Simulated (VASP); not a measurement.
# Ir (P6_3/mmc) in VASP: notebook, part 2 of 2

VASP 6.6.1. The steps go on from the part before.

## 3. Relaxation of cell and atoms, PBE, target pressure 60 GPa, at which the enthalpy is minimised

This run uses another cell than the first one, of 14.07 Å³/atom.

Contents of INCAR:

```
ALGO = Normal ; EDIFF = 1E-7
EDIFFG = -0.02 ; ENCUT = 500
GGA = PE ; GGA_COMPAT = False
IBRION = 2 ; ISIF = 3
ISMEAR = 1 ; LASPH = True
LCHARG = False ; LREAL = False
LWAVE = False ; NELM = 120
NELMIN = 4 ; NSW = 50
PREC = Accurate ; PSTRESS = 600.0
SIGMA = 0.1
```

Contents of KPOINTS:

```
k-points
0
Gamma
  9 9 5
```

Contents of POSCAR:

```
Ir
1.0
    2.7100000000      0.0000000000      0.0000000000
   -1.3550000000      2.3469288443      0.0000000000
    0.0000000000      0.0000000000      4.4254300000
Ir
2
Direct
    0.3333333333      0.6666666667      0.2500000000
    0.6666666667      0.3333333333      0.7500000000
```

Potentials or basis: VASP PAW PBE potentials, release 64 (Ir).

Command:

```console
$ cat potpaw_PBE.64/Ir/POTCAR > POTCAR
$ mpirun -np 1 vasp_std > vasp.out
```

OUTCAR:

```text
EDIFF = 1E-7
   EDIFFG = -0.02
   ENCUT = 500
   GGA = PE
   IBRION = 2
   ISIF = 3
   ISMEAR = 1
   LASPH = True
   LREAL = False
   NELM = 120
   NELMIN = 4
   NSW = 50
   PREC = Accurate
   PSTRESS = 600.0

 ion  position               nearest neighbor table
   1  0.333  0.667  0.250-   2 2.71   2 2.71   2 2.71   2 2.71   2 2.71   2 2.71
   2  0.667  0.333  0.750-   1 2.71   1 2.71   1 2.71   1 2.71   1 2.71   1 2.71

  LATTYP: Found a hexagonal cell.
 ALAT       =     2.7100000000
 C/A-ratio  =     1.6330000000

  Lattice vectors:

 A1 = (   2.7100000000,   0.0000000000,   0.0000000000)
 A2 = (  -1.3550000000,   2.3469288443,   0.0000000000)
 A3 = (   0.0000000000,   0.0000000000,   4.4254300000)

Analysis of symmetry for initial positions (statically):
=====================================================================
 Subroutine PRICEL returns:
 Original cell was already a primitive cell.

 Routine SETGRP: Setting up the symmetry group for a
 hexagonal supercell.

 Subroutine GETGRP returns: Found 24 space group operations
 (whereof 12 operations were pure point group operations)
 out of a pool of 24 trial point group operations.

[... 356 lines left out ...]
--------------------------------------- Ionic step       10  -------------------------------------------

 number of electron      18.0000001 magnetization

 Free energy of the ion-electron system (eV)
  ---------------------------------------------------
  ext. energy  EPLUGINS =         0.00000000
  ---------------------------------------------------
  free energy    TOTEN  =       -16.97636894 eV

  energy without entropy =      -16.97658535  energy(sigma->0) =      -16.97644107

 E-fermi :  12.2128     XC(G=0): -14.5628

 val. band max:       12.1760704343   @ k =   0.0000   0.0000   0.4000
 cond. band min:      12.2304318751   @ k =   0.3333   0.3333   0.0000
 fundamental gap:      0.0543614408
 Fermi energy:        12.2127606775

 k-point     1 :       0.0000    0.0000    0.0000
  band No.  band energies     occupation
      1      -0.0339      2.00000
      2       2.9950      2.00000
      3       7.6771      2.00000
      4       7.8205      2.00000
      5       7.8205      2.00000
      6       8.5967      2.00000
      7       8.5967      2.00000
      8       9.5149      2.00000
      9       9.5149      2.00000
     10      11.1971      2.00000
     11      12.5947     -0.00000
     12      12.5947     -0.00000
     13      20.3059      0.00000
[... 354 lines left out ...]
  band No.  band energies     occupation
      1       4.6546      2.00000
      2       5.3818      2.00000
      3       5.3818      2.00000
      4       6.4119      2.00000
      5       7.4249      2.00000
      6       7.4249      2.00000
      7       9.3721      2.00000
      8      11.5479      2.00000
      9      12.4215     -0.01193
     10      12.4215     -0.01193
     11      17.7745      0.00000
     12      17.7745      0.00000
     13      20.0778      0.00000

 [... further k-points ...]

------------------------ aborting loop because EDIFF is reached ----------------------------------------

  FORCE on cell =-STRESS in cart. coord.  units (eV):
  Direction    XX          YY          ZZ          XY          YZ          ZX
  --------------------------------------------------------------------------------------
  -------------------------------------------------------------------------------------
  Total        9.6344314      9.6344314      9.6357084     -0.0000000      0.0000000      0.0000000
  in kB      600.1567214    600.1567215    600.2362678     -0.0000000      0.0000000      0.0000000
  external PRESSURE =       0.1832369 kB  Pullay stress =     600.0000000 kB
[... 21 lines left out ...]
  energy  without entropy=      -16.9765853468  energy(sigma->0) =      -16.97644107

  enthalpy is  TOTEN    =        -7.3444534379 eV   P V=        9.6319154992

 reached required accuracy - stopping structural energy minimisation
```

OSZICAR:

```text
N       E                     dE             d eps       ncg     rms          rms(c)
DAV:   1     0.150932334603E+03    0.15093E+03   -0.84466E+03   936   0.136E+03
[... 93 lines left out ...]
       N       E                     dE             d eps       ncg     rms          rms(c)
DAV:   1    -0.169796008578E+02   -0.64473E-01   -0.12492E-01   961   0.547E+00    0.768E-01
DAV:   2    -0.169767982373E+02    0.28026E-02   -0.45477E-03  1016   0.976E-01    0.289E-01
DAV:   3    -0.169763726314E+02    0.42561E-03   -0.12755E-03  1111   0.492E-01    0.519E-02
DAV:   4    -0.169763686131E+02    0.40183E-05   -0.41271E-05   971   0.709E-02    0.572E-03
DAV:   5    -0.169763689311E+02   -0.31805E-06   -0.17593E-06  1076   0.130E-02    0.185E-03
DAV:   6    -0.169763689371E+02   -0.59247E-08   -0.17357E-07   748   0.382E-03
  10 F= -.73444534E+01 E0= -.73445256E+01  d E =-.109024E-03
```

Run time: 54 s. Hardware: 1 thread of Intel Xeon 8481C, shared host; peak memory 0.16 GiB.

Results:

* Free energy: -16.9764 eV
* Relaxed volume: 12.86 Å³/atom
* Relaxed cell: a = 2.635 Å, b = 2.635 Å, c = 4.277 Å, α = 90.00°, β = 90.00°, γ = 120.00°
* Space group after relaxing (to 0.1 Å): P6_3/mmc (No. 194)
* Energy change on relaxing (the run minimises the enthalpy): +262.0 meV/atom
* Ionic steps: 10
* Pressure after relaxing: 60.0 GPa
* Band gap on the k mesh: zero (bands 9 and 10 overlap by 3.65 eV)

The path:
| step | energy change (eV) | largest force (eV/Å) | pressure (GPa) | volume (Å³) |
| --- | --- | --- | --- | --- |
| 1 | 0.0000 | 0.0000 | 13.38 | 28.15 |
| 2 | 30.4712 | 0.0000 | 1259.77 | 14.54 |
| 3 | 0.3055 | 0.0000 | 44.59 | 26.39 |
| 4 | 0.4027 | 0.0000 | 51.74 | 26.07 |
| 5 | 0.5283 | 0.0000 | 60.26 | 25.71 |
| 6 | 0.5107 | 0.0000 | 59.10 | 25.76 |
| 7 | 0.5111 | 0.0000 | 59.15 | 25.76 |
| 8 | 0.5101 | 0.0000 | 59.10 | 25.76 |
| 9 | 0.5853 | 0.0000 | 63.97 | 25.56 |
| 10 | 0.5241 | 0.0000 | 60.02 | 25.72 |

Final structure:
```
CELL_PARAMETERS angstrom
2.63506 0.00000 0.00000
-1.31753 2.28203 0.00000
0.00000 0.00000 4.27720
ATOMIC_POSITIONS crystal
Ir 0.33333 0.66667 0.25000
Ir 0.66667 0.33333 0.75000
```

Caveat: the cell is relaxed towards a set pressure, so the run minimises the enthalpy, not the energy; spin-orbit coupling is left out, which moves the levels of the heavy elements.

The gap in the log of VASP goes by the Fermi energy; the results here count the filled bands.